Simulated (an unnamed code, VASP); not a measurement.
# Te2Mo: VASP beside the unnamed code

File INCAR:

```
PREC = Accurate ; ENCUT = 400
EDIFF = 1E-6 ; ISMEAR = 0
SIGMA = 0.05 ; LREAL = False
LASPH = True ; NELM = 200
ALGO = Normal ; ISIF = 2
LWAVE = False ; LCHARG = False
LNONCOLLINEAR = True ; MAGMOM = 0 0 0 0 0 0 0 0 0
LORBIT = 11 ; LSORBIT = True
GGA_COMPAT = False ; LORBMOM = True
LMAXMIX = 4 ; GGA = PE
NBANDS = 39 ; NELMDL = -8
```

File KPOINTS:

```
Automatic mesh
0
Gamma
  24 24 1
```

File POSCAR:

```
Te2Mo
1.0
    3.5181997500      0.0000000000      0.0000000000
   -1.7590998800      3.0468503600      0.0000000000
    0.0000000000      0.0000000000     16.6051888000
Te Mo
2 1
Direct
    0.3333333300      0.6666666700      0.3914439100
    0.3333333300      0.6666666700      0.6085560900
    0.6666666700      0.3333333300      0.5000000000
```

Input for the unnamed code:

```yaml
crystal:
  lattice:
    - [3.51819975, 0.0, 0.0]
    - [-1.75909988, 3.04685036, 0.0]
    - [0.0, 0.0, 16.6051888]
  atoms:
    - { symbol: Te, position: [0.33333333, 0.66666667, 0.39144391] }
    - { symbol: Te, position: [0.33333333, 0.66666667, 0.60855609] }
    - { symbol: Mo, position: [0.66666667, 0.33333333, 0.5] }
basis:
  ecutwfc: 420
kpoints:
  mp_grid: { grid: [24, 24, 1] }
hamiltonian:
  xc: pbe
scf:
  occupations: { method: gaussian, width: 0.05 }
output:
  forces: true
  eigenvalues: true
  eigenstates:
    nscf_kmesh: { grid: [42, 42, 1] }
    top_band: c12
    de_dk: true
    localisation: true
checkpoint:
  write: ck
  compress: false
  write_wavefunctions: false
  write_every: 100000
magnetization:
  noncollinear: true
  spin_orbit: true
```

Alike in both runs: task single point; functional PBE; k mesh 24 × 24 × 1; occupations gaussian, width 0.05 eV; non-collinear spin, spin-orbit coupling.

```csv
,VASP,unnamed code
version,VASP 6.6.1,unnamed code
potentials or method,"VASP PAW PBE potentials, release 64 (Te, Mo_sv)","plane waves, PAW"
plane-wave cutoff (eV),400,420
valence electrons in the cell,26,46
```

|  | VASP | unnamed code | unnamed code less VASP |
| --- | --- | --- | --- |
| rms of the force components (eV/Å) | 0.138 | 0.129 | -0.0093 |

Atom by atom the forces differ by 0.009 eV/Å (rms over components). VASP's potentials hold 26 valence electrons a cell and the unnamed code's 46, so a difference there can come from the potentials and not from the codes.

Cost of the runs:

|  | VASP | unnamed code |
| --- | --- | --- |
| wall time | not given | 22 min |
| run on | 1 core | 1 thread |
| processor | virtual AMD Turin | Arm Neoverse N1 |
| launch command | `mpirun -np 1 vasp_ncl > vasp.out` | `dft run input.yaml --threads 1 --pin off --max-ram 3072MiB --backend cpu --events-out ev --progress --plain --runs-dir out` |

Each run was timed once on a host shared with other jobs, which can slow it. A time includes anything else that the run computed. The unnamed code was a development build. These times show the scale of the cost.
